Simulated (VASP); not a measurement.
Here is a VASP 6.6.1 calculation.

The input INCAR:

```
PREC     = Accurate       # precision mode
ENCUT    = 520            # plane-wave cutoff, eV
EDIFF    = 1E-6           # SCF threshold, eV
ISMEAR   = 0              # smearing method
SIGMA    = 0.1            # smearing width, eV
LREAL    = F              # projectors in reciprocal space
LASPH    = T              # aspherical terms in the spheres
NELM     = 100            # most SCF steps
ALGO     = Fast           # electronic algorithm
ISIF     = 2              # what is computed and relaxed
LWAVE    = F              # write WAVECAR
LCHARG   = T              # write CHGCAR
GGA      = PE             # functional
LELF     = T              # ELF
LVHAR    = T            
NBANDS   = 36             # bands
```

The input KPOINTS:

```
regular mesh
0
Gamma
  4 4 6
```

File POSCAR:

```
RePd2
1.0
    5.5094970875      0.0000000000      0.0000000000
    0.0000000000      5.5094970875      0.0000000000
    0.0000000000      0.0000000000      4.0868179753
Re Pd
2 4
Direct
    0.0000000000      0.0000000000      0.0000000000
    0.5000000000      0.5000000000      0.5000000000
    0.3086339237      0.3086339237      0.0000000000
    0.1913660763      0.8086339237      0.5000000000
    0.6913660763      0.6913660763      0.0000000000
    0.8086339237      0.1913660763      0.5000000000
```

Potentials or basis: VASP PAW PBE potentials, release 64 (Re, Pd).

Launch:

```sh
$ cat potpaw_PBE.64/Re/POTCAR potpaw_PBE.64/Pd/POTCAR > POTCAR
$ mpirun -np 1 vasp_std > vasp.out
```

(1) Estimate the pressure.

(2) What does it give for the largest force?

(3) What does it give for the band gap on the k mesh?

Answers

(1) -0.8 GPa.

(2) 0.009 eV/Å.

(3) zero (bands 27 and 28 overlap by 0.74 eV).

Caveat: spin-orbit coupling is left out, which moves the levels of the heavy elements.

Time and hardware: the PBE single point behind this (6 atoms in its input) needed 2.3 min of wall time on one MPI rank of Intel Xeon Platinum 8259CL (Skylake/Cascade Lake). The host was shared, so the time is rough.
